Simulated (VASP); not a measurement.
Set up this calculation in VASP 6.6.1, as the native input.

| Property | Result |
| --- | --- |
| Task | single point |
| Functional | PBE |
| Potentials or basis | VASP PAW PBE potentials, release 64 (Sr_sv, V_sv) |
| Cutoff | 520 eV |
| k mesh | 4 × 4 × 4 |
| Occupations | gaussian, width 0.1 eV |
| Spin | collinear spin, ferromagnetic start |
| Starting moments | [0.0, 0.0, 2.0] μB |
| Dipole correction | no |
| Further INCAR settings | ALGO = Normal; EDIFF = 1e-07; NBANDS = 28 |

The structure of Sr2V lies in POSCAR:

```
Sr2V
1.0
    0.0000000000      4.0193045637      4.0193045637
    4.0193045637      0.0000000000      4.0193045637
    4.0193045637      4.0193045637      0.0000000000
Sr V
2 1
Direct
    0.2500000000      0.2500000000      0.2500000000
    0.7500000000      0.7500000000      0.7500000000
    0.0000000000      0.0000000000      0.0000000000
```

The cell was generated, and may not be a known phase.

The input as run:

INCAR

```
PREC = Accurate
ENCUT = 520
EDIFF = 1E-7
ISMEAR = 0
SIGMA = 0.1
LREAL = F
LASPH = T
NELM = 150
ALGO = Normal
ISIF = 2
LWAVE = F
LCHARG = T
ISPIN = 2
MAGMOM = 0 0 2
LORBIT = 11
LMAXMIX = 4
GGA = PE
LELF = T
LVHAR = T
NBANDS = 28
```

KPOINTS

```
regular mesh
0
Gamma
  4 4 4
```

Potentials or basis: VASP PAW PBE potentials, release 64 (Sr_sv, V_sv).

Run with:

```sh
$ cat potpaw_PBE.64/Sr_sv/POTCAR potpaw_PBE.64/V_sv/POTCAR > POTCAR
$ mpirun -np 1 vasp_std > vasp.out
```

It gave:

```yaml
Pressure: 0.1 GPa
Net_moment: 5.05 μB per cell
Site_moments: Sr +0.12; V +3.17 μB
Valence_electrons_inside_the_program's_atomic_spheres: Sr 7.96; V 11.43
```

It took 2.2 min on 1 thread of AMD EPYC 7R13 Processor (Zen 3), with other jobs on the host, peak memory 0.29 GiB.
